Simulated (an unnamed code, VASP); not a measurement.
# Al5TeO4: VASP beside the unnamed code

INCAR

```
PREC = Accurate
ENCUT = 600
EDIFF = 1E-6
ISMEAR = 0
SIGMA = 0.1
LREAL = False
LASPH = True
NELM = 100
ALGO = Normal
ISIF = 3
LWAVE = False
LCHARG = False
GGA = PE
IBRION = 2
NSW = 90
EDIFFG = -0.04
```

KPOINTS

```
Automatic mesh
0
Gamma
  6 6 2
```

File POSCAR:

```
Al5TeO4
1.0
    3.2618138700      0.0000000000      0.0000000000
   -1.6309069400      2.8248136800      0.0000000000
    0.0000000000      0.0000000000     13.2378029500
Al Te O
5 1 4
Direct
    0.0000000000      0.0000000000      0.0000000000
    0.0000000000      0.0000000000      0.1586972000
    0.6666666700      0.3333333300      0.3173944000
    0.3333333300      0.6666666700      0.6826056000
    0.0000000000      0.0000000000      0.8413028000
    0.0000000000      0.0000000000      0.5000000000
    0.3333333300      0.6666666700      0.9206514000
    0.6666666700      0.3333333300      0.0793486000
    0.3333333300      0.6666666700      0.2380458000
    0.6666666700      0.3333333300      0.7619542000
```

Input for the unnamed code:

```yaml
crystal:
  lattice:
    - [3.26181387, 0.0, 0.0]
    - [-1.63090694, 2.82481368, 0.0]
    - [0.0, 0.0, 13.23780295]
  atoms:
    - { symbol: Al, position: [0.0, 0.0, 0.0] }
    - { symbol: Al, position: [0.0, 0.0, 0.1586972] }
    - { symbol: Al, position: [0.66666667, 0.33333333, 0.3173944] }
    - { symbol: Al, position: [0.33333333, 0.66666667, 0.6826056] }
    - { symbol: Al, position: [0.0, 0.0, 0.8413028] }
    - { symbol: Te, position: [0.0, 0.0, 0.5] }
    - { symbol: O, position: [0.33333333, 0.66666667, 0.9206514] }
    - { symbol: O, position: [0.66666667, 0.33333333, 0.0793486] }
    - { symbol: O, position: [0.33333333, 0.66666667, 0.2380458] }
    - { symbol: O, position: [0.66666667, 0.33333333, 0.7619542] }
basis:
  ecutwfc: 420
kpoints:
  mp_grid: { grid: [6, 6, 2] }
hamiltonian:
  xc: pbe
scf:
  occupations: { method: gaussian, width: 0.1 }
  lower_state_search: "off"
output:
  forces: true
  stress: true
  eigenvalues: true
relax:
  adjacent_minimum: "off"
  f_tol: 0.04
  max_steps: 70
  cell: { stress_tol: 0.4 }
```

Alike in both runs: task relaxation of cell and atoms; functional PBE; k mesh 6 × 6 × 2; occupations gaussian, width 0.1 eV; no spin polarisation.

|  | VASP | unnamed code |
| --- | --- | --- |
| version | VASP 6.6.1 | unnamed code |
| potentials or method | VASP PAW PBE potentials, release 64 (Al, Te, O) | scalar-relativistic, plane waves, PAW |
| plane-wave cutoff (eV) | 600 | 420 |
| valence electrons in the cell | 45 | 55 |

|  | VASP | unnamed code | unnamed code less VASP |
| --- | --- | --- | --- |
| gap on the k mesh at the Fermi level, each at its own relaxed structure (eV) | none | none | - |
| relaxed volume (Å³/atom) | 13.64 | 13.87 | +0.227 |
| relaxed length of the cell vector where the two differ most in proportion (Å) | 16.930 | 17.238 | +0.3082 |

A gap of «none» marks a metal or a gap that the smearing closes. VASP's potentials hold 45 valence electrons a cell and the unnamed code's 55, so a difference there can come from the potentials and not from the codes.

The k mesh is coarse, so the values compare programs but aren't converged. Spin-orbit coupling is off throughout.

Cost of the runs:

|  | VASP | unnamed code |
| --- | --- | --- |
| wall time | not given | 110 s |
| run on | 1 core | 1 thread |
| processor | Intel Xeon Platinum 8488C (Sapphire Rapids) | Intel Xeon at 2.7 GHz |
| launch command | `mpirun -np 1 vasp_std > vasp.out` | `dft run input.yaml --threads 1 --pin off --max-ram 2560MiB --backend cpu --events-out ev --progress --plain --runs-dir out` |

Each run was timed once on a shared host, so it is rough. The unnamed code's time covers its whole relaxation, of 19 steps. The unnamed code was a development build.
